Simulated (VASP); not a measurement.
Set up this calculation in VASP 6.6.1, as the native input.

* Task: relaxation of cell and atoms
* Functional: LDA
* Potentials or basis: VASP PAW PBE potentials, release 64 (Yb)
* Cutoff: 600 eV
* k mesh: 6 × 6 × 6
* Occupations: methfessel-paxton, width 0.1 eV
* Spin: no spin polarisation
* Dipole correction: no
* Further INCAR settings: ALGO = Normal; EDIFF = 1e-07; IBRION = 2; EDIFFG = -0.02; NSW = 80; ISIF = 3

The structure of Yb lies in POSCAR:

```
Yb
1.0
    3.1195938840      0.0000000000      0.0000000000
    0.0000000000      3.1195938840      0.0000000000
    0.0000000000      0.0000000000      3.1195938840
Yb
1
Direct
    0.0000000000      0.0000000000      0.0000000000
```

This isn't the form of Yb at room conditions, which is fcc.

These files were run (other wordings do the same):

INCAR

```
SYSTEM = Yb
PREC = Accurate
ENCUT = 600
EDIFF = 1E-7
ISMEAR = 1
SIGMA = 0.1
LREAL = .FALSE.
LASPH = .TRUE.
NELM = 200
ALGO = Normal
ISIF = 3
LWAVE = .FALSE.
LCHARG = .FALSE.
GGA = CA
IBRION = 2
NSW = 80
EDIFFG = -0.02
GGA_COMPAT = .FALSE.
NELMIN = 4
LMAXMIX = 6
```

KPOINTS

```
Automatic mesh
0
G
  6 6 6
  0 0 0
```

Potentials or basis: VASP PAW PBE potentials, release 64 (Yb).

Command:

```console
$ cat potpaw_PBE.64/Yb/POTCAR > POTCAR
$ mpirun -np 1 vasp_std > vasp.out
```

Results of the run:

- Relaxed volume: 30.31 Å³/atom
- Relaxed cell: a = 3.118 Å, b = 3.118 Å, c = 3.118 Å, α = 90.00°, β = 90.00°, γ = 90.00°
- Space group after relaxing (to 0.1 Å): Pm-3m (No. 221)
- Ionic steps: 3
- Pressure after relaxing: 0.1 GPa
- Band gap on the k mesh: zero (bands 12 and 13 overlap by 0.08 eV)

Caveat: the PAW data sets were made with another functional, which shifts forces and pressure a little; spin-orbit coupling is left out, which moves the levels of the heavy elements.

Run time: 53 s on 1 thread of Intel(R) Xeon(R) Processor (Emerald Rapids), with other jobs on the host, peak memory 0.16 GiB.
